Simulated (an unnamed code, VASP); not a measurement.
## One calculation of C, two programs

INCAR

```
ALGO     = Fast           # electronic algorithm
EDIFF    = 1E-7           # SCF threshold, eV
ENCUT    = 520            # plane-wave cutoff, eV
GGA      = PS             # functional
ISIF     = 2              # what is computed and relaxed
ISMEAR   = 0              # smearing method
LASPH    = T              # aspherical terms in the spheres
LCHARG   = T              # write CHGCAR
LELF     = T              # ELF
LREAL    = F              # projectors in reciprocal space
LVHAR    = T            
LWAVE    = F              # write WAVECAR
NBANDS   = 31             # bands
NELM     = 80             # most SCF steps
PREC     = Accurate       # precision mode
SIGMA    = 0.05           # smearing width, eV
```

The input KPOINTS:

```
k-points
0
Gamma
  11 7 3
```

POSCAR

```
C
1.0
   -2.1294220588     -1.2294315772      0.0088643343
    1.3950280734      0.0000000000     -3.6324024213
    4.5159354290     -9.0158315659      3.0033637928
C
10
Direct
    0.8110906011      0.1555174266      0.0666694635
    0.3444239344      0.3221840932      0.2666694635
   -0.1222427322      0.4888507599      0.4666694635
    0.4110906011      0.6555174266      0.6666694635
   -0.0555760656      0.8221840932      0.8666694635
    0.4555760656     -0.1221840932      0.9333305365
    0.3222427322      0.2111492401      0.1333305365
    0.8555760656      0.3778159068      0.3333305365
    0.3889093989      0.5444825735      0.5333305365
   -0.0777572678      0.7111492401      0.7333305365
```

Input for the unnamed code:

```yaml
crystal:
  lattice:
    - [-2.1294220588, -1.2294315772, 0.0088643343]
    - [1.3950280734, 0.0, -3.6324024213]
    - [4.515935429, -9.0158315659, 3.0033637928]
  atoms:
    - { symbol: C, position: [0.8110906011, 0.1555174266, 0.0666694635] }
    - { symbol: C, position: [0.3444239344, 0.3221840932, 0.2666694635] }
    - { symbol: C, position: [-0.1222427322, 0.4888507599, 0.4666694635] }
    - { symbol: C, position: [0.4110906011, 0.6555174266, 0.6666694635] }
    - { symbol: C, position: [-0.0555760656, 0.8221840932, 0.8666694635] }
    - { symbol: C, position: [0.4555760656, -0.1221840932, 0.9333305365] }
    - { symbol: C, position: [0.3222427322, 0.2111492401, 0.1333305365] }
    - { symbol: C, position: [0.8555760656, 0.3778159068, 0.3333305365] }
    - { symbol: C, position: [0.3889093989, 0.5444825735, 0.5333305365] }
    - { symbol: C, position: [-0.0777572678, 0.7111492401, 0.7333305365] }
basis:
  ecutwfc: 420
kpoints:
  mp_grid: { grid: [11, 7, 3] }
hamiltonian:
  xc: pbesol
scf:
  occupations: { method: gaussian, width: 0.05 }
output:
  forces: true
  stress: true
  eigenvalues: true
```

Alike in both runs: task single point; functional PBEsol; k mesh 11 × 7 × 3; occupations gaussian, width 0.05 eV; no spin polarisation.

|  | VASP | unnamed code |
| --- | --- | --- |
| version | VASP 6.6.1 | unnamed code |
| potentials or method | VASP PAW PBE potentials, release 64 (C) | scalar-relativistic, plane waves, PAW |
| plane-wave cutoff (eV) | 520 | 420 |
| valence electrons in the cell | 40 | 40 |

```csv
,VASP,unnamed code,unnamed code less VASP
gap on the k mesh at the Fermi level (eV),none,none,-
pressure (GPa),-2.7,-3.3,-0.60
"traceless stress, the component that is largest in VASP (GPa)",-14.14,-14.44,-0.300
rms of the force components (eV/Å),1.534,1.531,-0.0029
```

VASP's potentials were made for PBE, not for PBEsol. Atom by atom the forces differ by 0.013 eV/Å (rms over components). A gap of «none» marks a metal or a gap that the smearing closes.

Cost of the runs:

|  | unnamed code | VASP |
| --- | --- | --- |
| wall time | 14 s | not given |
| run on | 2 threads | 1 core |
| processor | AMD EPYC 7R43 (Zen 3) | virtual AMD Turin |
| launch command | `dft run input.yaml --threads 2 --pin off --max-ram 5120MiB --backend cpu --events-out ev --progress --plain --runs-dir out` | `mpirun -np 1 vasp_std > vasp.out` |

Each time is that of a single run on a host shared with other jobs, which can slow it. A time includes anything else that the run computed. The unnamed code was a development build.
